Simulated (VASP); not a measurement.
Crystal: Al5Ga3N8.

```
CELL_PARAMETERS angstrom
8.84695 0.00000 0.00000
0.00000 8.84695 0.00000
0.00000 0.00000 8.84695
ATOMIC_POSITIONS crystal
Ga 0.00233 0.00175 0.99428
Ga 0.99420 0.99976 0.50174
Ga 0.99597 0.49688 0.00125
Ga 0.00202 0.50438 0.49665
Ga 0.25412 0.25017 0.99757
Ga 0.25073 0.25039 0.50372
Ga 0.24851 0.49598 0.25739
Ga 0.24862 0.49797 0.75035
Ga 0.74783 0.99863 0.75191
Ga 0.00102 0.24618 0.74790
Ga 0.50155 0.25060 0.75392
Ga 0.49850 0.74603 0.24942
Al 0.49660 0.00135 0.00541
Al 0.49962 0.00249 0.49890
Al 0.49750 0.49907 0.99972
Al 0.49710 0.49980 0.49856
Al 0.24894 0.74967 0.99604
Al 0.25117 0.75309 0.49940
Al 0.75303 0.25041 0.00060
Al 0.74970 0.24979 0.50257
Al 0.75074 0.74562 0.00318
Al 0.75368 0.74784 0.49940
Al 0.25022 0.99758 0.24944
Al 0.25159 0.99699 0.74633
Al 0.74884 0.99817 0.25179
Al 0.75155 0.49989 0.24905
Al 0.74946 0.49523 0.74877
Al 0.00100 0.24791 0.24630
Al 0.99946 0.75165 0.25161
Al 0.99930 0.75155 0.74740
Al 0.50081 0.24726 0.24724
Al 0.50051 0.75140 0.74972
N 0.12568 0.12501 0.12457
N 0.12672 0.12360 0.62377
N 0.12792 0.62117 0.12232
N 0.13022 0.62241 0.62687
N 0.62621 0.12663 0.12960
N 0.62660 0.12471 0.62577
N 0.62513 0.62617 0.12298
N 0.62355 0.62096 0.62278
N 0.37173 0.37499 0.12373
N 0.37333 0.37095 0.62712
N 0.37100 0.87130 0.12450
N 0.37851 0.87731 0.62289
N 0.87302 0.37442 0.12861
N 0.87511 0.37211 0.62373
N 0.87343 0.87579 0.12812
N 0.87511 0.87551 0.62784
N 0.37555 0.12608 0.37658
N 0.37745 0.12624 0.87341
N 0.37412 0.62271 0.37480
N 0.37152 0.62706 0.87816
N 0.87302 0.12335 0.37122
N 0.87760 0.12705 0.87392
N 0.87303 0.62436 0.37865
N 0.87322 0.62506 0.87772
N 0.12267 0.37752 0.37480
N 0.12351 0.37660 0.87678
N 0.12649 0.87453 0.37329
N 0.12575 0.87374 0.87989
N 0.62652 0.37515 0.37227
N 0.62499 0.37429 0.87648
N 0.62400 0.87594 0.37829
N 0.62096 0.87231 0.87612
```

| Property | Result |
| --- | --- |
| Program | VASP 6.6.1 |
| Task | relaxation of volume and atoms at fixed shape |
| Functional | PBEsol |
| Potentials or basis | VASP PAW PBE potentials, release 64 (Ga_d, Al, N) |
| Cutoff | 600 eV |
| k mesh | 1 × 1 × 1, shifted |
| Occupations | fermi-dirac, width 0.05 eV |
| Spin | no spin polarisation |

At the start: pressure 0.3 GPa; volume 10.82 Å³/atom.

How do energy, volume and symmetry change on relaxing?

Over 12 steps the energy falls by 24.2 meV/atom and the volume is 10.80 Å³/atom (-0.2 %); space group P1 (No. 1, to 0.1 Å) before and after.

The path:
```tsv
step	energy change (eV)	largest force (eV/Å)	pressure (GPa)	volume (Å³)
1	0.0000	2.1159	0.29	692.44
2	-1.2034	1.0401	-0.81	694.40
3	-1.3002	0.7632	-0.76	693.97
4	-1.4851	0.3164	0.53	689.29
5	-1.4852	0.3149	0.50	689.38
6	-1.5334	0.1667	-0.10	691.44
7	-1.5334	0.1689	-0.12	691.46
8	-1.5455	0.0687	-0.04	691.20
9	-1.5456	0.0759	-0.03	691.16
10	-1.5488	0.0359	0.07	690.92
11	-1.5489	0.0493	0.05	690.86
12	-1.5502	0.0271	-0.03	691.16
```

Final structure:
```
CELL_PARAMETERS angstrom
8.84149 0.00000 0.00000
0.00000 8.84149 0.00000
0.00000 0.00000 8.84149
ATOMIC_POSITIONS crystal
Ga 0.99970 0.99748 0.00159
Ga 0.99895 0.99731 0.49852
Ga 0.99706 0.50096 0.00130
Ga 0.99765 0.50166 0.49934
Ga 0.25173 0.24793 0.00162
Ga 0.25149 0.24773 0.49873
Ga 0.25081 0.50046 0.25010
Ga 0.25156 0.50266 0.75011
Ga 0.74791 0.99758 0.75047
Ga 0.99794 0.24903 0.74964
Ga 0.50196 0.24921 0.75067
Ga 0.50081 0.75010 0.25040
Al 0.50031 0.99808 0.00148
Al 0.50042 0.99850 0.49928
Al 0.50213 0.50067 0.00044
Al 0.50239 0.50022 0.49999
Al 0.25083 0.75046 0.99997
Al 0.25111 0.75118 0.50041
Al 0.74788 0.24982 0.00271
Al 0.74856 0.25006 0.49778
Al 0.74887 0.74895 0.00059
Al 0.74833 0.74879 0.50004
Al 0.25086 0.99845 0.25036
Al 0.25186 0.99621 0.75010
Al 0.74872 0.99940 0.24994
Al 0.74882 0.49943 0.25052
Al 0.74830 0.50117 0.75026
Al 0.99739 0.24851 0.25018
Al 0.99867 0.75028 0.25023
Al 0.99942 0.74966 0.75051
Al 0.50218 0.24876 0.25021
Al 0.50030 0.74952 0.75012
N 0.12456 0.12400 0.13190
N 0.12764 0.12011 0.62798
N 0.12462 0.63087 0.12501
N 0.12462 0.63110 0.62444
N 0.62439 0.12324 0.12505
N 0.62533 0.12407 0.61874
N 0.62793 0.62194 0.12334
N 0.62440 0.62503 0.62527
N 0.38219 0.37499 0.12530
N 0.37832 0.37743 0.62239
N 0.37233 0.87689 0.12295
N 0.37681 0.87428 0.62455
N 0.87121 0.37180 0.12896
N 0.86778 0.37504 0.62456
N 0.87057 0.87116 0.12823
N 0.87395 0.86817 0.62518
N 0.37925 0.12059 0.37113
N 0.37611 0.11776 0.87488
N 0.37580 0.62485 0.38151
N 0.37907 0.62792 0.87924
N 0.87120 0.12645 0.37238
N 0.87071 0.12629 0.87911
N 0.87047 0.62829 0.37124
N 0.87126 0.62820 0.87199
N 0.12133 0.37166 0.37241
N 0.12518 0.37513 0.87558
N 0.12824 0.87102 0.37154
N 0.12748 0.87112 0.87231
N 0.62446 0.37521 0.37472
N 0.62833 0.37759 0.87854
N 0.62808 0.87724 0.37802
N 0.62134 0.87088 0.87903
```

Caveat: the PAW data sets were made with another functional, which shifts forces and pressure a little.

The PBEsol cell relaxation behind this (64 atoms in its input) took 51 min of wall time on 4 MPI ranks of Intel Xeon Platinum 8259CL (Skylake/Cascade Lake). Launch command: `mpirun -np 4 vasp_std > vasp.out`. The host was shared with other jobs.
